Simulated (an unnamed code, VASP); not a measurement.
## One calculation of CsSnBr3, two programs

File POSCAR:

```
CsSnBr3
1.0
    5.8411490944      0.0000000000      0.0000000000
    0.0000000000      5.8411490944      0.0000000000
    0.0000000000      0.0000000000      5.8411490944
Cs Sn Br
1 1 3
Direct
    0.0000000000      0.0000000000      0.0000000000
    0.5000000000      0.5000000000      0.5000000000
    0.5000000000      0.5000000000      0.0000000000
    0.5000000000      0.0000000000      0.5000000000
    0.0000000000      0.5000000000      0.5000000000
```

Contents of INCAR.step1:

```
SYSTEM = CsSnBr3
ALGO = Normal
EDIFF = 1E-5
ENCUT = 400
GGA = PE
GGA_COMPAT = .False.
ISIF = 2
ISMEAR = 1
LASPH = .True.
LCHARG = .False.
LREAL = .False.
LWAVE = .True.
NBANDS = 30
NELM = 120
PREC = Accurate
SIGMA = 0.2
```

Contents of INCAR.step2:

```
SYSTEM = CsSnBr3
ALGO = Normal
EDIFF = 1E-6
ENCUT = 400
GGA = PE
GGA_COMPAT = .False.
HFSCREEN = 0.2079
ISIF = 2
ISMEAR = 1
ISTART = 1
LASPH = .True.
LCHARG = .False.
LHFCALC = .True.
LREAL = .False.
LWAVE = .False.
NBANDS = 30
NELM = 120
PREC = Accurate
PRECFOCK = Normal
SIGMA = 0.2
```

File KPOINTS:

```
k-points
0
Gamma
  2 2 2
  0 0 0
```

Input for the unnamed code:

```yaml
crystal:
  lattice:
    - [5.8411490944, 0.0, 0.0]
    - [0.0, 5.8411490944, 0.0]
    - [0.0, 0.0, 5.8411490944]
  atoms:
    - { symbol: Cs, position: [0.0, 0.0, 0.0] }
    - { symbol: Sn, position: [0.5, 0.5, 0.5] }
    - { symbol: Br, position: [0.5, 0.5, 0.0] }
    - { symbol: Br, position: [0.5, 0.0, 0.5] }
    - { symbol: Br, position: [0.0, 0.5, 0.5] }
kpoints:
  mp_grid: { grid: [2, 2, 2] }
hamiltonian:
  xc: hse06
scf:
  occupations: { method: methfessel_paxton, width: 0.2 }
  n_extra_bands: 5
output:
  forces: true
  stress: true
  eigenvalues: true
```

Alike in both runs: task single point; functional HSE06; k mesh 2 × 2 × 2; occupations methfessel-paxton of order 1, width 0.2 eV; no spin polarisation.

|  | VASP | unnamed code |
| --- | --- | --- |
| version | VASP 6.6.1 | unnamed code |
| potentials or method | VASP PAW PBE potentials, release 64 (Cs_sv, Sn_d, Br) | plane waves |
| plane-wave cutoff (eV) | 400 | 420 |
| valence electrons in the cell | 44 | 44 |

```csv
,VASP,unnamed code,unnamed code less VASP
pressure (GPa),1.7,1.8,+0.08
```

The unnamed code's warnings: stress exchange threshold loose, stress scf threshold loose.

The k mesh is coarse, so the values compare programs but aren't converged. Spin-orbit coupling is off throughout.

Cost of the runs:

- unnamed code: 11 s of wall time on 4 threads of an Arm Neoverse V2, started by `dft run input.yaml --threads 4 --pin off --max-ram 4608MiB --backend cpu --events-out ev --progress --plain --runs-dir out`.

Each time is that of a single run on a shared host, so it is rough. A run may also have computed things that aren't shown. The unnamed code was a development build.
